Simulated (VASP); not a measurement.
# B9W in VASP: a series of runs

The runs below take B9W through single point, with PBE.

Everything below comes from runs of VASP 6.6.1. Logs are shortened: lines on timing, memory, paths and dates and some standing lists are left out, and cuts for length are marked.

## 1. The cell of the first run

The cell holds a disordered packing, 20 atoms: a = 5.292 Å, b = 5.617 Å, c = 5.386 Å, α = 90.64°, β = 93.31°, γ = 88.84°.

## 2. Single point, PBE

Input file INCAR:

```
PREC = Accurate
ENCUT = 420
EDIFF = 1E-6
ISMEAR = -1
SIGMA = 0.1241
LREAL = F
LASPH = T
NELM = 120
ALGO = Normal
ISIF = 2
LWAVE = F
LCHARG = F
GGA = PE
ISYM = 0
NBANDS = 57
GGA_COMPAT = F
```

Input file KPOINTS:

```
Automatic mesh
0
Gamma
  1 1 1
  0.25 0.25 0.25
```

Input file POSCAR:

```
B9W
1.0
    5.2893000000      0.0549780000     -0.1542150000
    0.0549780000      5.6170210000     -0.0299570000
   -0.1542150000     -0.0299570000      5.3834570000
B W
18 2
Direct
    0.9159864920      0.7387261213      0.8058297624
    0.5292169183      0.5548890550      0.4498702225
    0.3874709636      0.7863536393      0.2516701871
    0.5589597784      0.6506874667      0.7887523996
   -0.0345279938      0.8518323632      0.5670792221
    0.3180794936      0.6376684625      0.9444710459
    0.8723140091      0.5101434559      0.3257864366
    0.5414952179      0.3566575481      0.7249811924
    0.1818451046      0.5323779858      0.3558369074
    0.6765725600     -0.0951637018      0.0606901510
    0.7519131974      0.5954292320      1.0458384951
    0.7143145074      0.2894450129      0.4359681736
    0.3785460931      0.2857582879      0.4278135679
    0.1592003020      0.2499900589      0.1676043900
    0.7063054035      0.8092080065      0.3392070062
    0.1871334711      0.9883861336      0.3939277070
    0.8746032405      0.0473603987      0.2777077469
    1.0892449358      0.4658416894     -0.0837513651
    0.8771008685      0.1581163260      0.8344619083
    0.3101524929      0.0122098022      0.7833988338
```

Potentials or basis: VASP PAW PBE potentials, release 64 (B, W_sv).

On the command line:

```sh
$ cat potpaw_PBE.64/B/POTCAR potpaw_PBE.64/W_sv/POTCAR > POTCAR
$ mpirun -np 1 vasp_std > vasp.out
```

OUTCAR:

```text
PREC = Accurate
   ENCUT = 420
   EDIFF = 1E-6
   ISMEAR = -1
   LREAL = F
   LASPH = T
   NELM = 120
   ISIF = 2
   GGA = PE
   ISYM = 0

 ion  position               nearest neighbor table
   1  0.916  0.739  0.806-   5 1.48  11 1.80  18 1.86   4 1.96  10 2.12  19 2.36  20 2.62
   2  0.529  0.555  0.450-  13 1.72  12 1.77   3 1.81  15 1.85   8 1.86   9 1.88   4 1.90   7 1.98

   3  0.387  0.786  0.252-  15 1.73  16 1.74   2 1.81   6 1.87   9 1.92  10 2.02
   4  0.559  0.651  0.789-   6 1.57   8 1.69  11 1.70   2 1.90   1 1.96  10 2.11  20 2.40
   5  0.965  0.852  0.567-   1 1.48  16 1.74  15 1.80  17 1.95  19 2.29  20 2.30
   6  0.318  0.638  0.944-  18 1.56   4 1.57   3 1.87  20 2.28
   7  0.872  0.510  0.326-   9 1.64  12 1.64  11 1.67  15 1.88   2 1.98
   8  0.541  0.357  0.725-   4 1.69  13 1.82   2 1.86  12 1.88  19 2.14  20 2.34
   9  0.182  0.532  0.356-   7 1.64  13 1.75  14 1.88   2 1.88   3 1.92
  10  0.677  0.905  0.061-  15 1.60  17 1.73  11 1.78   3 2.02   4 2.11   1 2.12  19 2.21  20 2.45

  11  0.752  0.595  0.046-   7 1.67   4 1.70  10 1.78   1 1.80  15 2.00  18 2.07  19 2.78
  12  0.714  0.289  0.436-   7 1.64   2 1.77  13 1.78  17 1.82   8 1.88  19 2.38
  13  0.379  0.286  0.428-   2 1.72   9 1.75  12 1.78  14 1.78   8 1.82  16 1.97  20 2.52
  14  0.159  0.250  0.168-  13 1.78  18 1.84   9 1.88  16 1.92  17 2.03  19 2.33  20 2.61
  15  0.706  0.809  0.339-  10 1.60  17 1.67   3 1.73   5 1.80   2 1.85   7 1.88  11 2.00
  16  0.187  0.988  0.394-   5 1.74   3 1.74  17 1.76  14 1.92  13 1.97  20 2.16
  17  0.875  0.047  0.278-  15 1.67  10 1.73  16 1.76  12 1.82   5 1.95  14 2.03  19 2.47
  18  0.089  0.466  0.916-   6 1.56  14 1.84   1 1.86  11 2.07  19 2.11
  19  0.877  0.158  0.834-  18 2.11   8 2.14  10 2.21   5 2.29  14 2.33   1 2.36  12 2.38  20 2.45
                            17 2.47  11 2.78  20 3.12
  20  0.310  0.012  0.783-  16 2.16   6 2.28   5 2.30   8 2.34   4 2.40  19 2.45  10 2.45  13 2.52
                            14 2.61   1 2.62  19 3.12

IMPORTANT INFORMATION: All symmetrisations will be switched off!
NOSYMM: (Re-)initialisation of all symmetry stuff for point group C_1.

----------------------------------------------------------------------------------------

                                     Primitive cell

  volume of cell :     159.7890

  direct lattice vectors                    reciprocal lattice vectors
     5.289300000  0.054978000 -0.154215000     0.189237643 -0.001823354  0.005410772
     0.054978000  5.617021000 -0.029957000    -0.001823354  0.178053164  0.000938570
    -0.154215000 -0.029957000  5.383457000     0.005410772  0.000938570  0.185914467

  length of vectors
     5.291833268  5.617369929  5.385748691     0.189323762  0.178064973  0.185995555

  position of ions in fractional coordinates (direct lattice)
     0.915986492  0.738726121  0.805829762
     0.529216918  0.554889055  0.449870223
     0.387470964  0.786353639  0.251670187
     0.558959778  0.650687467  0.788752400
     0.965472006  0.851832363  0.567079222
     0.318079494  0.637668463  0.944471046
[... 12 lines left out ...]
     0.877100869  0.158116326  0.834461908
     0.310152493  0.012209802  0.783398834

  ion indices of the primitive-cell ions
   primitive index   ion index
                 1           1
                 2           2
                 3           3
                 4           4
                 5           5
                 6           6
[... 12 lines left out ...]
                19          19
                20          20

----------------------------------------------------------------------------------------

 KPOINTS: Automatic mesh

Automatic generation of k-mesh.
 Grid dimensions read from file:
 generate k-points for:    1    1    1

 Generating k-lattice:

  Cartesian coordinates                     Fractional coordinates (reciprocal lattice)
     0.189237643 -0.001823354  0.005410772     1.000000000  0.000000000 -0.000000000
    -0.001823354  0.178053164  0.000938570     0.000000000  1.000000000  0.000000000
     0.005410772  0.000938570  0.185914467    -0.000000000  0.000000000  1.000000000

  Length of vectors
     0.189323762  0.178064973  0.185995555

  Shift w.r.t. Gamma in fractional coordinates (k-lattice)
     0.250000000  0.250000000  0.250000000

 Subroutine IBZKPT returns following result:
 ===========================================

 Found      1 irreducible k-points:

 Following reciprocal coordinates:
            Coordinates               Weight
  0.250000  0.250000  0.250000      2.000000
   k-points           NKPTS =      1   k-points in BZ     NKDIM =      1   number of bands    NBANDS=     57
   number of dos      NEDOS =    301   number of ions     NIONS =     20
   total plane-waves  NPLWV =  51840
   dimension x,y,z NGX =    36 NGY =   40 NGZ =   36
   dimension x,y,z NGXF=    72 NGYF=   80 NGZF=   72
   ions per type =              18   2
   NGX,Y,Z   is equivalent  to a cutoff of  11.31, 11.84, 11.11 a.u.
   NGXF,Y,Z  is equivalent  to a cutoff of  22.62, 23.68, 22.22 a.u.
 SYSTEM =  unknown system
   PREC   = accura    normal or accurate (medium, high low for compatibility)
   ISTART =      0    job   : 0-new  1-cont  2-samecut
   ICHARG =      2    charge: 1-file 2-atom 10-const
   ISPIN  =      1    spin polarized calculation?
   LNONCOLLINEAR =      F non collinear calculations
   LSORBIT =      F    spin-orbit coupling
   LASPH  =      T    aspherical Exc in radial PAW
   ENCUT  =  420.0 eV  30.87 Ry    5.56 a.u.   8.84  9.39  9.00*2*pi/ulx,y,z
   NELM   =    120;   NELMIN=  2; NELMDL= -5     # of ELM steps
   EDIFF  = 0.1E-05   stopping-criterion for ELM
   LREAL  =      F    real-space projection
   EDIFFG = 0.1E-04   stopping-criterion for IOM
   NSW    =      0    number of steps for IOM
   IBRION =     -1    ionic relax: 0-MD 1-quasi-New 2-CG
   NFREE  =      0    steps in history (QN), initial steepest desc. (CG)
   ISIF   =      2    stress and relaxation
   ISYM   =      0    0-nonsym 1-usesym 2-fastsym
   POTIM  = 0.5000    time-step for ionic-motion
   TEBEG  =    0.0;   TEEND  =   0.0 temperature during run
   PSTRESS=    0.0 pullay stress
   NELECT =      82.0000    total number of electrons
   NUPDOWN=      -1.0000    fix difference up-down
   EMIN   =  10.00;   EMAX   =-10.00  energy-range for DOS
   EFERMI =   0.00;   METHOD = LEGACY
   ISMEAR =    -1;   SIGMA  =   0.12  broadening in eV -4-tet -1-fermi 0-gaus
   EFERMI_NEDOS =   21; number of points for ismear=-14 and -15
   IALGO  =     38    algorithm
   IMIX   =      4    mixing-type and parameters
     AMIX     =   0.40;   BMIX     =  1.00
     AMIX_MAG =   1.60;   BMIX_MAG =  1.00
  volume/ion in A,a.u.               =       7.99        53.92
  Fermi-wavevector in a.u.,A,eV,Ry     =   1.310681  2.476829 23.373257  1.717886
  Thomas-Fermi vector in A             =   2.441195
   LORBIT       =      0    0 simple, 1 ext, 2 COOP (PROOUT), +10 PAW based schemes
   GGA     = PE    functional components
   LHFCALC =     F    Hartree Fock is set to
   AEXX    =    0.0000 exact exchange contribution
   IVDW    =     0    specifies the selected vdW correction
   LEPSILON=     F    determine dielectric tensor
   LRPA    =     F    only Hartree local field effects (RPA)
 non-spin polarized calculation
  energy-cutoff  :      420.00
  volume of cell :      159.79
 maximum number of plane-waves:      3121
 NGX is ok and might be reduce to    36

 number of electron      81.9999999 magnetization

 Free energy of the ion-electron system (eV)
  ---------------------------------------------------
  ext. energy  EPLUGINS =         0.00000000
  ---------------------------------------------------
  free energy    TOTEN  =      -135.01398189 eV

  energy without entropy =     -134.71590262  energy(sigma->0) =     -134.86494226

 E-fermi :   7.5794     XC(G=0): -12.1248

 val. band max:        7.4526930642   @ k =   0.2500   0.2500   0.2500
 cond. band min:       7.7065195097   @ k =   0.2500   0.2500   0.2500
 fundamental gap:      0.2538264455
 Fermi energy:         7.5793704824

 k-point     1 :       0.2500    0.2500    0.2500
  band No.  band energies     occupation
      1     -66.4698      2.00000
      2     -66.0793      2.00000
      3     -31.2665      2.00000
      4     -30.7768      2.00000
      5     -30.7383      2.00000
      6     -30.5187      2.00000
[... 45 lines left out ...]
     52      11.8788      0.00000
     53      12.2092      0.00000
 [bands above 53 left out]

------------------------ aborting loop because EDIFF is reached ----------------------------------------

  FORCE on cell =-STRESS in cart. coord.  units (eV):
  Direction    XX          YY          ZZ          XY          YZ          ZX
  --------------------------------------------------------------------------------------
  -------------------------------------------------------------------------------------
  Total        8.8492583     13.2869662     11.3049930     -0.7935151      4.5082727      1.6348640
  in kB       88.7300200    133.2261683    113.3532574     -7.9564425     45.2036894     16.3925051
  external PRESSURE =     111.7698152 kB  Pullay stress =       0.0000000 kB

 VOLUME and BASIS-vectors are now :
 -----------------------------------------------------------------------------
  energy-cutoff  :      420.00
  volume of cell :      159.79
      direct lattice vectors                 reciprocal lattice vectors
     5.289300000  0.054978000 -0.154215000     0.189237643 -0.001823354  0.005410772
     0.054978000  5.617021000 -0.029957000    -0.001823354  0.178053164  0.000938570
    -0.154215000 -0.029957000  5.383457000     0.005410772  0.000938570  0.185914467

 POSITION                                       TOTAL-FORCE (eV/Angst)
 -----------------------------------------------------------------------------------
      4.76127      4.17566      4.17476        -1.111988     -2.004561      4.932125
      2.76032      3.13244      2.32362        -0.830378      0.462924      0.930619
      2.05387      4.43073      1.27154        -0.898398     -0.188404     -0.482648
      2.87064      3.66203      4.14052         1.607250      0.419606     -1.515490
      5.06605      4.82085      2.87844        -0.270991      1.711742     -5.472506
      1.57182      3.57099      5.01636        -0.430255      0.924704      2.884761
[... 12 lines left out ...]
      4.51926      0.91137      4.35229        -1.932901      0.032486      3.844127
      1.52035      0.06217      4.16920         2.787001     -0.177087     -0.351542
 -----------------------------------------------------------------------------------
    total drift:                               -0.000454     -0.000057      0.000661

  FREE ENERGIE OF THE ION-ELECTRON SYSTEM (eV)
  ---------------------------------------------------
  free  energy   TOTEN  =      -135.0139818921 eV

  energy  without entropy=     -134.7159026202  energy(sigma->0) =     -134.86494226
```

It took 12 s on 1 thread of Intel Xeon 8481C, shared host; peak memory 0.21 GiB.

Results:

- Free energy: -135.0140 eV
- Pressure: 11.2 GPa
- Largest force: 5.740 eV/Å

Forces on the atoms (eV/Å):
```
B   -1.112 -2.005  4.932
B   -0.830  0.463  0.931
B   -0.898 -0.188 -0.483
B    1.607  0.420 -1.515
B   -0.271  1.712 -5.473
B   -0.430  0.925  2.885
B   -0.330  1.365  0.184
B   -1.101 -0.710 -1.706
B    2.809  0.323 -1.367
B   -0.340  2.117 -1.309
B    1.763  0.297 -1.558
B   -0.820 -0.914  0.752
B   -0.879 -2.140 -0.813
B   -0.280 -1.534 -0.033
B   -0.086 -2.324  0.537
B    1.352  1.110 -0.883
B    0.541  2.222  0.948
B   -1.549 -0.993  0.479
W   -1.933  0.032  3.844
W    2.787 -0.177 -0.352
```

Stress tensor (GPa, compression positive):
```
 8.87 -0.80  1.64
-0.80 13.32  4.52
 1.64  4.52 11.34
```

Caveat: the k points lie up to 1.19 Å⁻¹ apart, too coarse for converged energies, forces and pressures; the atoms stand as in a frame of molecular dynamics; spin-orbit coupling is left out, which moves the levels of the heavy elements.

(Continued in part 2 of 3.)
